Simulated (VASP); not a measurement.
# TaN (Fm-3m) in VASP: further runs

Runs on TaN. Level: r2SCAN+U. Tasks: single point.

All numbers are computed with VASP 6.6.1; they aren't measurements. Logs are shortened: lines on timing, memory, paths and dates and some standing lists are left out, and cuts for length are marked.

**1. The cell of the first run**

It takes space group Fm-3m (No. 225, cubic). The conventional cell has a = 4.358 Å, b = 4.358 Å, c = 4.358 Å, α = 90.00°, β = 90.00°, γ = 90.00°. Within 2.9 Å of Ta (site symmetry m-3m) lie 6 N at 2.18 Å. Within 2.9 Å of N (site symmetry m-3m) lie 6 Ta at 2.18 Å.

**2. Single point, r2SCAN+U, collinear spin**

File POSCAR:

```
TaN
1.0
    0.0000000000      2.1790013100      2.1790013100
    2.1790013100      0.0000000000      2.1790013100
    2.1790013100      2.1790013100      0.0000000000
Ta N
1 1
Direct
    0.5000000000      0.5000000000      0.5000000000
    0.0000000000      0.0000000000      0.0000000000
```

File INCAR.step1:

```
ALGO     = Normal         # electronic algorithm
EDIFF    = 1E-5           # SCF threshold, eV
ENCUT    = 660            # plane-wave cutoff, eV
GGA      = PE             # functional
GGA_COMPAT= False        
ISMEAR   = 0              # smearing method
ISPIN    = 2              # spin polarisation
LASPH    = True           # aspherical terms in the spheres
LCHARG   = False          # write CHGCAR
LDAU     = True           # DFT+U
LDAUJ    = 0 0          
LDAUL    = 2 -1           # shell
LDAUTYPE = 2            
LDAUU    = 4 0            # U, eV
LMAXMIX  = 4              # l up to which the mixer works
LREAL    = False          # projectors in reciprocal space
LWAVE    = True           # write WAVECAR
MAGMOM   = 0.02 0         # initial moments
NBANDS   = 19             # bands
NELM     = 200            # most SCF steps
PREC     = Accurate       # precision mode
SIGMA    = 0.05           # smearing width, eV
```

File INCAR.step2:

```
ALGO     = Normal         # electronic algorithm
EDIFF    = 1E-6           # SCF threshold, eV
ENCUT    = 660            # plane-wave cutoff, eV
GGA_COMPAT= False        
ISIF     = 2              # what is computed and relaxed
ISMEAR   = 0              # smearing method
ISPIN    = 2              # spin polarisation
ISTART   = 1            
LASPH    = True           # aspherical terms in the spheres
LCHARG   = True           # write CHGCAR
LDAU     = True           # DFT+U
LDAUJ    = 0 0          
LDAUL    = 2 -1           # shell
LDAUPRINT= 1            
LDAUTYPE = 2            
LDAUU    = 4 0            # U, eV
LELF     = True           # ELF
LMAXMIX  = 4              # l up to which the mixer works
LMIXTAU  = True         
LORBIT   = 11             # projections on sites
LREAL    = False          # projectors in reciprocal space
LVHAR    = True         
LWAVE    = False          # write WAVECAR
MAGMOM   = 0.02 0         # initial moments
METAGGA  = R2SCAN         # meta-GGA
NBANDS   = 19             # bands
NELM     = 200            # most SCF steps
PREC     = Accurate       # precision mode
SIGMA    = 0.05           # smearing width, eV
```

File KPOINTS:

```
k-points
0
Gamma
  7 7 7
```

Potentials or basis: VASP PAW PBE potentials, release 64 (Ta_pv, N).

On the command line:

```
> cat potpaw_PBE.64/Ta_pv/POTCAR potpaw_PBE.64/N/POTCAR > POTCAR
> cp INCAR.step1 INCAR
> mpirun -np 1 vasp_std > vasp.out
> cp INCAR.step2 INCAR
> mpirun -np 1 vasp_std > vasp.out
```

OUTCAR:

```text
EDIFF = 1E-6
   ENCUT = 660
   ISIF = 2
   ISMEAR = 0
   ISPIN = 2
   ISTART = 1
   LASPH = True
   LORBIT = 11
   LREAL = False
   METAGGA = R2SCAN
   NELM = 200
   PREC = Accurate

 ion  position               nearest neighbor table
   1  0.500  0.500  0.500-   2 2.18   2 2.18   2 2.18   2 2.18   2 2.18   2 2.18
   2  0.000  0.000  0.000-   1 2.18   1 2.18   1 2.18   1 2.18   1 2.18   1 2.18

  LATTYP: Found a face centered cubic cell.
 ALAT       =     4.3580026200

  Lattice vectors:

 A1 = (   0.0000000000,   2.1790013100,   2.1790013100)
 A2 = (   2.1790013100,   0.0000000000,   2.1790013100)
 A3 = (   2.1790013100,   2.1790013100,   0.0000000000)

Analysis of symmetry for initial positions (statically):
=====================================================================
 Subroutine PRICEL returns:
 Original cell was already a primitive cell.

 Routine SETGRP: Setting up the symmetry group for a
 face centered cubic supercell.

 Subroutine GETGRP returns: Found 48 space group operations
 (whereof 48 operations were pure point group operations)
 out of a pool of 48 trial point group operations.

The static configuration has the point symmetry O_h .

Analysis of symmetry for dynamics (positions and initial velocities):
=====================================================================
 Subroutine PRICEL returns:
 Original cell was already a primitive cell.

 Routine SETGRP: Setting up the symmetry group for a
 face centered cubic supercell.

 Subroutine GETGRP returns: Found 48 space group operations
 (whereof 48 operations were pure point group operations)
 out of a pool of 48 trial point group operations.

The dynamic configuration has the point symmetry O_h .

Analysis of structural, dynamic, and magnetic symmetry:
=====================================================================
 Subroutine PRICEL returns:
 Original cell was already a primitive cell.

 Routine SETGRP: Setting up the symmetry group for a
 face centered cubic supercell.

 Subroutine GETGRP returns: Found 48 space group operations
 (whereof 48 operations were pure point group operations)
 out of a pool of 48 trial point group operations.

The overall configuration has the point symmetry O_h .

 Subroutine INISYM returns: Found 48 space group operations
 (whereof 48 operations are pure point group operations),
 and found     1 'primitive' translations

----------------------------------------------------------------------------------------

                                     Primitive cell

  volume of cell :      20.6920

  direct lattice vectors                    reciprocal lattice vectors
     0.000000000  2.179001310  2.179001310    -0.229462918  0.229462918  0.229462918
     2.179001310  0.000000000  2.179001310     0.229462918 -0.229462918  0.229462918
     2.179001310  2.179001310  0.000000000     0.229462918  0.229462918 -0.229462918

  length of vectors
     3.081573205  3.081573205  3.081573205     0.397441433  0.397441433  0.397441433

  position of ions in fractional coordinates (direct lattice)
     0.500000000  0.500000000  0.500000000
     0.000000000  0.000000000  0.000000000

  ion indices of the primitive-cell ions
   primitive index   ion index
                 1           1
                 2           2

----------------------------------------------------------------------------------------

 KPOINTS: k-points

Automatic generation of k-mesh.
 Grid dimensions read from file:
 generate k-points for:    7    7    7

 Generating k-lattice:

  Cartesian coordinates                     Fractional coordinates (reciprocal lattice)
    -0.032780417  0.032780417  0.032780417     0.142857143  0.000000000  0.000000000
[... 57 lines left out ...]
   NSW    =      0    number of steps for IOM
   IBRION =     -1    ionic relax: 0-MD 1-quasi-New 2-CG
   NFREE  =      0    steps in history (QN), initial steepest desc. (CG)
   ISIF   =      2    stress and relaxation
   ISYM   =      2    0-nonsym 1-usesym 2-fastsym
   POTIM  = 0.5000    time-step for ionic-motion
   TEBEG  =    0.0;   TEEND  =   0.0 temperature during run
   PSTRESS=    0.0 pullay stress
   NELECT =      16.0000    total number of electrons
   NUPDOWN=      -1.0000    fix difference up-down
   EMIN   =  10.00;   EMAX   =-10.00  energy-range for DOS
   EFERMI =   0.00;   METHOD = LEGACY
   ISMEAR =     0;   SIGMA  =   0.05  broadening in eV -4-tet -1-fermi 0-gaus
   EFERMI_NEDOS =   21; number of points for ismear=-14 and -15
   IALGO  =     38    algorithm
   IMIX   =      4    mixing-type and parameters
     AMIX     =   0.40;   BMIX     =  1.00
     AMIX_MAG =   1.60;   BMIX_MAG =  1.00
  volume/ion in A,a.u.               =      10.35        69.82
  Fermi-wavevector in a.u.,A,eV,Ry     =   1.502614  2.839528 30.719885  2.257848
  Thomas-Fermi vector in A             =   2.613831
   LORBIT       =     11    0 simple, 1 ext, 2 COOP (PROOUT), +10 PAW based schemes
 LDA+U is selected, type is set to LDAUTYPE =  2
   angular momentum for each species LDAUL =     2   -1
   U (eV)           for each species LDAUU =   4.0  0.0
   J (eV)           for each species LDAUJ =   0.0  0.0
   METAGGA = R2SCAN    functional components
   LHFCALC =     F    Hartree Fock is set to
   AEXX    =    0.0000 exact exchange contribution
   IVDW    =     0    specifies the selected vdW correction
   LEPSILON=     F    determine dielectric tensor
   LRPA    =     F    only Hartree local field effects (RPA)
 spin polarized calculation
 Gauss-broadening in eV      SIGMA  =   0.05
  energy-cutoff  :      660.00
  volume of cell :       20.69
 maximum number of plane-waves:       821
 NGX is ok and might be reduce to    28

 number of electron      16.0000001 magnetization      -0.0000000

atom =   1  type =  1  l = 2

 onsite density matrix

spin component  1

  0.2637  0.0000  0.0000 -0.0000 -0.0000
  0.0000  0.2637 -0.0000 -0.0000  0.0000
  0.0000 -0.0000  0.2011 -0.0000 -0.0000
 -0.0000 -0.0000 -0.0000  0.2637  0.0000
 -0.0000  0.0000 -0.0000  0.0000  0.2011

spin component  2

  0.2637  0.0000  0.0000 -0.0000 -0.0000
  0.0000  0.2637 -0.0000 -0.0000  0.0000
  0.0000 -0.0000  0.2011 -0.0000 -0.0000
 -0.0000 -0.0000 -0.0000  0.2637  0.0000
 -0.0000  0.0000 -0.0000  0.0000  0.2011

 occupancies and eigenvectors

  o =  0.2011  v =  0.0000 -0.0000  0.0138 -0.0000  0.9999  0.0000  0.0000  0.0000  0.0000  0.0000      0.0000  0.0000  0.0000  0.0000  0.0000  0.0000  0.0000  0.0000  0.0000  0.0000
  o =  0.2011  v =  0.0000  0.0000  0.9999 -0.0000 -0.0138  0.0000  0.0000  0.0000  0.0000  0.0000      0.0000  0.0000  0.0000  0.0000  0.0000  0.0000  0.0000  0.0000  0.0000  0.0000
  o =  0.2011  v =  0.0000  0.0000  0.0000  0.0000  0.0000  0.0000  0.0000 -0.0148  0.0000 -0.9999      0.0000  0.0000  0.0000  0.0000  0.0000  0.0000  0.0000  0.0000  0.0000  0.0000
  o =  0.2011  v =  0.0000  0.0000  0.0000  0.0000  0.0000  0.0000  0.0000 -0.9999 -0.0000  0.0148      0.0000  0.0000  0.0000  0.0000  0.0000  0.0000  0.0000  0.0000  0.0000  0.0000
  o =  0.2637  v =  0.0000 -0.9262  0.0000  0.3770 -0.0000  0.0000  0.0000  0.0000  0.0000  0.0000      0.0000  0.0000  0.0000  0.0000  0.0000  0.0000  0.0000  0.0000  0.0000  0.0000
  o =  0.2637  v =  0.0000  0.3770 -0.0000  0.9262  0.0000  0.0000  0.0000  0.0000  0.0000  0.0000      0.0000  0.0000  0.0000  0.0000  0.0000  0.0000  0.0000  0.0000  0.0000  0.0000
  o =  0.2637  v =  1.0000  0.0000  0.0000  0.0000  0.0000  0.0000  0.0000  0.0000  0.0000  0.0000      0.0000  0.0000  0.0000  0.0000  0.0000  0.0000  0.0000  0.0000  0.0000  0.0000
  o =  0.2637  v =  0.0000  0.0000  0.0000  0.0000  0.0000  0.0000 -0.0597  0.0000 -0.9982 -0.0000      0.0000  0.0000  0.0000  0.0000  0.0000  0.0000  0.0000  0.0000  0.0000  0.0000
  o =  0.2637  v =  0.0000  0.0000  0.0000  0.0000  0.0000  0.0000  0.9982  0.0000 -0.0597  0.0000      0.0000  0.0000  0.0000  0.0000  0.0000  0.0000  0.0000  0.0000  0.0000  0.0000
  o =  0.2637  v =  0.0000  0.0000  0.0000  0.0000  0.0000  1.0000  0.0000  0.0000  0.0000  0.0000      0.0000  0.0000  0.0000  0.0000  0.0000  0.0000  0.0000  0.0000  0.0000  0.0000

 number of electron      16.0000001 magnetization       0.0000000

 Free energy of the ion-electron system (eV)
  ---------------------------------------------------
  ext. energy  EPLUGINS =         0.00000000
  ---------------------------------------------------
  free energy    TOTEN  =       -55.93293891 eV

  energy without entropy =      -55.93224513  energy(sigma->0) =      -55.93259202

 E-fermi :  10.5047     XC(G=0): -14.6739

 val. band max:       10.3151829703   @ k =  -0.2857   0.1429   0.0000
 cond. band min:      10.5457366897   @ k =   0.2857   0.0000   0.0000
 fundamental gap:      0.2305537193
 Fermi energy:        10.5046998745

 spin component 1

 k-point     1 :       0.0000    0.0000    0.0000
  band No.  band energies     occupation
      1     -27.5553      1.00000
      2     -27.5553      1.00000
      3     -27.5553      1.00000
      4     -10.1281      1.00000
      5       5.9765      1.00000
      6       5.9765      1.00000
[... 416 lines left out ...]
      5       1.8140      1.00000
      6       2.7945      1.00000
[... 11 lines left out ...]
     18      31.0287      0.00000
     19      31.8683      0.00000
 Fermi energy:        10.5046998745

 spin component 2

 k-point     1 :       0.0000    0.0000    0.0000
  band No.  band energies     occupation
      1     -27.5553      1.00000
      2     -27.5553      1.00000
      3     -27.5553      1.00000
      4     -10.1281      1.00000
      5       5.9765      1.00000
      6       5.9765      1.00000
[... 417 lines left out ...]
      6       2.7945      1.00000
[... 11 lines left out ...]
     18      31.0287      0.00000
     19      31.8683      0.00000

------------------------ aborting loop because EDIFF is reached ----------------------------------------

  FORCE on cell =-STRESS in cart. coord.  units (eV):
  Direction    XX          YY          ZZ          XY          YZ          ZX
  --------------------------------------------------------------------------------------
  -------------------------------------------------------------------------------------
  Total        3.2052725      3.2052725      3.2052725     -0.0000000     -0.0000000      0.0000000
  in kB      248.1835925    248.1835925    248.1835925     -0.0000000     -0.0000000      0.0000000
  external PRESSURE =     248.1835925 kB  Pullay stress =       0.0000000 kB

 VOLUME and BASIS-vectors are now :
 -----------------------------------------------------------------------------
  energy-cutoff  :      660.00
  volume of cell :       20.69
      direct lattice vectors                 reciprocal lattice vectors
     0.000000000  2.179001310  2.179001310    -0.229462918  0.229462918  0.229462918
     2.179001310  0.000000000  2.179001310     0.229462918 -0.229462918  0.229462918
     2.179001310  2.179001310  0.000000000     0.229462918  0.229462918 -0.229462918

 POSITION                                       TOTAL-FORCE (eV/Angst)
 -----------------------------------------------------------------------------------
      2.17900      2.17900      2.17900         0.000000     -0.000000      0.000000
      0.00000      0.00000      0.00000        -0.000000      0.000000     -0.000000
 -----------------------------------------------------------------------------------
    total drift:                                0.000000      0.000000      0.000000

  FREE ENERGIE OF THE ION-ELECTRON SYSTEM (eV)
  ---------------------------------------------------
  free  energy   TOTEN  =       -55.9329389073 eV

  energy  without entropy=      -55.9322451292  energy(sigma->0) =      -55.93259202

 total charge

# of ion       s       p       d       tot
------------------------------------------
    1        0.300   6.249   2.337   8.886
    2        1.240   2.612   0.000   3.852
--------------------------------------------------
tot          1.540   8.862   2.337  12.739

 magnetization (x)

# of ion       s       p       d       tot
------------------------------------------
    1       -0.000   0.000  -0.000  -0.000
    2       -0.000   0.000   0.000  -0.000
--------------------------------------------------
tot         -0.000   0.000  -0.000  -0.000
```

Run time: 1.8 min. Hardware: 1 thread of Intel Xeon 8481C, shared host; peak memory 0.2 GiB.

What came out:

- Free energy: -55.9329 eV
- Pressure: 24.8 GPa
- Band gap on the k mesh: zero (filled and empty bands overlap)
- Net moment: 0.00 μB per cell
- Valence electrons inside the program's atomic spheres: Ta 8.89; N 3.85

Levels at points of the mesh, in eV from the Fermi level:
Spin up:
| k point | band 4 | band 5 | band 6 | band 7 | band 8 | band 9 | band 10 | band 11 | band 12 | band 13 |
| --- | --- | --- | --- | --- | --- | --- | --- | --- | --- | --- |
| (0.00, 0.00, 0.00) | -20.63 | -4.53 | -4.53 | -4.53 | -2.24 | -2.24 | -2.24 | 0.41 | 0.41 | 1.50 |
Spin down:
```
           k point  band 6  band 7  band 8  band 9  band 10  band 11
(0.00, 0.00, 0.00)   -4.53   -4.53   -2.24   -2.24    -2.24     0.41
```

Eigenvalues of the final occupation matrices:
| site | spin | trace | eigenvalues |
| --- | --- | --- | --- |
| site 1 d | 1 | 1.19 | 0.20 0.20 0.26 0.26 0.26 |
| site 1 d | 2 | 1.19 | 0.20 0.20 0.26 0.26 0.26 |

Caveat: the cell stands under pressure; the PAW data sets were made with another functional, which shifts forces and pressure a little; spin-orbit coupling is left out, which moves the levels of the heavy elements.

(Part 1 of 2 ends here.)

The gap in the log of VASP goes by the Fermi energy; the results here count the filled bands.